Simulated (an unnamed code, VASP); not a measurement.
BaPbO3: VASP beside the unnamed code

Contents of POSCAR:

```
BaPbO3
1.0
   -3.0233735498      4.2672336488      3.0593576957
    3.0233735498     -4.2672336488      3.0593576957
    3.0233735498      4.2672336488     -3.0593576957
Ba Pb O
2 2 6
Direct
    0.2452281559      0.9952281559      0.2500000000
    0.7547718441      0.0047718441      0.7500000000
    0.5000000000      0.5000000000      0.0000000000
    0.0000000000      0.5000000000      0.5000000000
    0.2138415653      0.5000000000      0.2138415653
    0.7861584347      0.0000000000      0.2861584347
    0.7861584347      0.5000000000      0.7861584347
    0.2138415653      0.0000000000      0.7138415653
    0.6850812186      0.4350812186      0.2500000000
    0.3149187814      0.5649187814      0.7500000000
```

The input INCAR.step1:

```
SYSTEM = BaPbO3
ALGO = Normal ; EDIFF = 1E-4
ENCUT = 520 ; GGA = PE
ISMEAR = 0 ; KPAR = 4
LASPH = .True. ; LCHARG = .False.
LREAL = .False. ; LWAVE = .True.
NBANDS = 53 ; NELM = 60
PREC = Accurate ; SIGMA = 0.01
```

The input INCAR.step2:

```
SYSTEM = BaPbO3
ALGO = Normal ; EDIFF = 1E-6
ENCUT = 520 ; ISIF = 2
ISMEAR = 0 ; ISTART = 1
KPAR = 4 ; LASPH = .True.
LCHARG = .False. ; LMIXTAU = .True.
LREAL = .False. ; LWAVE = .False.
METAGGA = R2SCAN ; NBANDS = 53
NELM = 60 ; PREC = Accurate
SIGMA = 0.01
```

File KPOINTS:

```
k-points
0
Gamma
  8 8 8
  0 0 0
```

Input for the unnamed code:

```yaml
crystal:
  lattice:
    - [-3.0233735498, 4.2672336488, 3.0593576957]
    - [3.0233735498, -4.2672336488, 3.0593576957]
    - [3.0233735498, 4.2672336488, -3.0593576957]
  atoms:
    - { symbol: Ba, position: [0.2452281559, 0.9952281559, 0.25] }
    - { symbol: Ba, position: [0.7547718441, 0.0047718441, 0.75] }
    - { symbol: Pb, position: [0.5, 0.5, 0.0] }
    - { symbol: Pb, position: [0.0, 0.5, 0.5] }
    - { symbol: O, position: [0.2138415653, 0.5, 0.2138415653] }
    - { symbol: O, position: [0.7861584347, 0.0, 0.2861584347] }
    - { symbol: O, position: [0.7861584347, 0.5, 0.7861584347] }
    - { symbol: O, position: [0.2138415653, 0.0, 0.7138415653] }
    - { symbol: O, position: [0.6850812186, 0.4350812186, 0.25] }
    - { symbol: O, position: [0.3149187814, 0.5649187814, 0.75] }
basis:
  ecutwfc: 500
kpoints:
  mp_grid: { grid: [8, 8, 8] }
  band_path: { path: [VBM, CBM], npoints: 2 }
hamiltonian:
  xc: r2scan
scf:
  occupations: { method: gaussian, width: 0.01 }
output:
  forces: false
  stress: false
  eigenvalues: true
checkpoint:
  read: start.run
  write: ck
  compress: false
  write_wavefunctions: false
  write_every: 100000
```

Alike in both runs: task single point; functional r2SCAN; k mesh 8 × 8 × 8; occupations gaussian, width 0.01 eV; no spin polarisation.

|  | VASP | unnamed code |
| --- | --- | --- |
| version | VASP 6.6.1 | unnamed code |
| potentials or method | VASP PAW PBE potentials, release 64 (Ba_sv, Pb_d, O) | scalar-relativistic, plane waves, PAW |
| plane-wave cutoff (eV) | 520 | 500 |
| valence electrons in the cell | 84 | 84 |

|  | VASP | unnamed code | unnamed code less VASP |
| --- | --- | --- | --- |
| gap on the k mesh at the Fermi level (eV) | 0.29 | 0.29 | +0.002 |
| least direct gap on the mesh (eV) | 0.29 | 0.29 | +0.002 |

VASP's potentials were made for PBE, not for r2SCAN.

Spin-orbit coupling is off throughout.

Run times:

- unnamed code: 53 s of wall time on 2 threads of an Arm Neoverse V2, started by `dft run input.yaml --threads 2 --pin off --max-ram 5120MiB --backend cpu --events-out ev --progress --plain --runs-dir out`.

Each run was timed once on a shared host, so it is rough. A run may also have computed things that aren't shown. The unnamed code was a development build.
